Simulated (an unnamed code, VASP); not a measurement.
# One calculation of Ag, two programs

INCAR

```
SYSTEM = Ag
PREC = Accurate ; ENCUT = 520
EDIFF = 1E-6 ; ISMEAR = 0
SIGMA = 0.15 ; LREAL = .False.
LASPH = .True. ; NELM = 60
ALGO = Fast ; ISIF = 2
LWAVE = .False. ; LCHARG = .False.
GGA = PS ; NBANDS = 18
```

File KPOINTS:

```
Automatic mesh
0
Gamma
  24 24 14
  0 0 0
```

The input POSCAR:

```
Ag
1.0
    2.7523801617      0.0000000000      0.0000000000
   -1.3761900808      2.3836311409      0.0000000000
    0.0000000000      0.0000000000      4.8783435261
Ag
2
Direct
    0.3333333333      0.6666666667      0.2500000000
    0.6666666667      0.3333333333      0.7500000000
```

Input for the unnamed code:

```yaml
crystal:
  lattice:
    - [2.7523801617, 0.0, 0.0]
    - [-1.3761900808, 2.3836311409, 0.0]
    - [0.0, 0.0, 4.8783435261]
  atoms:
    - { symbol: Ag, position: [0.3333333333, 0.6666666667, 0.25] }
    - { symbol: Ag, position: [0.6666666667, 0.3333333333, 0.75] }
basis:
  ecutwfc: 420
kpoints:
  mp_grid: { grid: [24, 24, 14] }
hamiltonian:
  xc: pbesol
scf:
  occupations: { method: gaussian, width: 0.15 }
output:
  forces: true
  stress: true
  eigenvalues: true
  write_density: true
  write_potential: true
  elf: true
  volumetric_format: npy
```

Change from the starting cell: strain -0.040 along x and y, +0.040 along z, atoms carried along.

Alike in both runs: task single point; functional PBEsol; k mesh 24 × 24 × 14; occupations gaussian, width 0.15 eV; no spin polarisation.

```csv
,VASP,unnamed code
version,VASP 6.6.1,unnamed code
potentials or method,"VASP PAW PBE potentials, release 64 (Ag)","scalar-relativistic, plane waves, PAW"
plane-wave cutoff (eV),520,420
valence electrons in the cell,22,38
```

```tsv
	VASP	unnamed code	unnamed code less VASP
gap on the k mesh at the Fermi level (eV)	none	none	-
pressure (GPa)	6.4	6.7	+0.35
traceless stress, the component that is largest in VASP (GPa)	-7.51	-7.57	-0.051
```

VASP's potentials were made for PBE, not for PBEsol. A gap of «none» marks a metal or a gap that the smearing closes. With one functional, cell and mesh, what is left measures potentials, basis and numerics. VASP's potentials hold 22 valence electrons a cell and the unnamed code's 38, so a difference there can come from the potentials and not from the codes.

Time and hardware:

|  | unnamed code | VASP |
| --- | --- | --- |
| wall time | 9.6 s | not given |
| run on | 2 threads | 1 core |
| processor | Arm Neoverse V1 | Intel Xeon 6975P-C (Granite Rapids) |
| launch command | `dft run input.yaml --threads 2 --pin off --max-ram 5120MiB --backend cpu --events-out ev --progress --plain --runs-dir out` | `mpirun -np 1 vasp_std > vasp.out` |

Each run was timed once on a shared host, so it is rough. A run may also have computed things that aren't shown. The unnamed code was a development build. These times show the scale of the cost.
